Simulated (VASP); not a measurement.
Write the native input for VASP 6.6.1 that does the following.

```yaml
Task: single point
Functional: revPBE
Potentials_or_basis: VASP PAW PBE potentials, release 64 (Br)
Cutoff: 520 eV
k_mesh: 7 × 7 × 4
Occupations: fermi-dirac, width 0.05 eV
Spin: no spin polarisation
Dipole_correction: no
Further_INCAR_settings: ALGO = Normal; EDIFF = 1e-07; NBANDS = 22
```

The structure of Br lies in POSCAR:

```
Br
1.0
    5.3550209602     -2.3894159057      0.0000000000
    5.3550209602      2.3894159057      0.0000000000
    0.0000000000      0.0000000000      9.0882293385
Br
4
Direct
    0.8766682431      0.1233317569      0.1143950239
    0.6233317569      0.3766682431      0.6143950239
    0.1233317569      0.8766682431      0.8856049761
    0.3766682431      0.6233317569      0.3856049761
```

The input as run:

INCAR

```
SYSTEM = Br
PREC = Accurate
ENCUT = 520
EDIFF = 1E-7
ISMEAR = -1
SIGMA = 0.05
LREAL = .FALSE.
LASPH = .TRUE.
NELM = 80
ALGO = Normal
ISIF = 2
LWAVE = .FALSE.
LCHARG = .FALSE.
GGA = RE
NBANDS = 22
```

KPOINTS

```
regular mesh
0
G
  7 7 4
  0 0 0
```

Potentials or basis: VASP PAW PBE potentials, release 64 (Br).

The run is started by

```bash
$ cat potpaw_PBE.64/Br/POTCAR > POTCAR
$ mpirun -np 1 vasp_std > vasp.out
```

It gave:

```yaml
Pressure: -0.5 GPa
Largest_force: 0.328 eV/Å
Band_gap_on_the_k_mesh: 1.51 eV
```

Caveat: this functional lacks dispersion, which holds the molecules together, so the pressure and a relaxed volume are unreliable; the PAW data sets were made with another functional, which shifts forces and pressure a little.

It took 2.9 min on 1 thread of Intel(R) Xeon(R) 6975P-C (Granite Rapids) (shared host), peak memory 0.5 GiB.
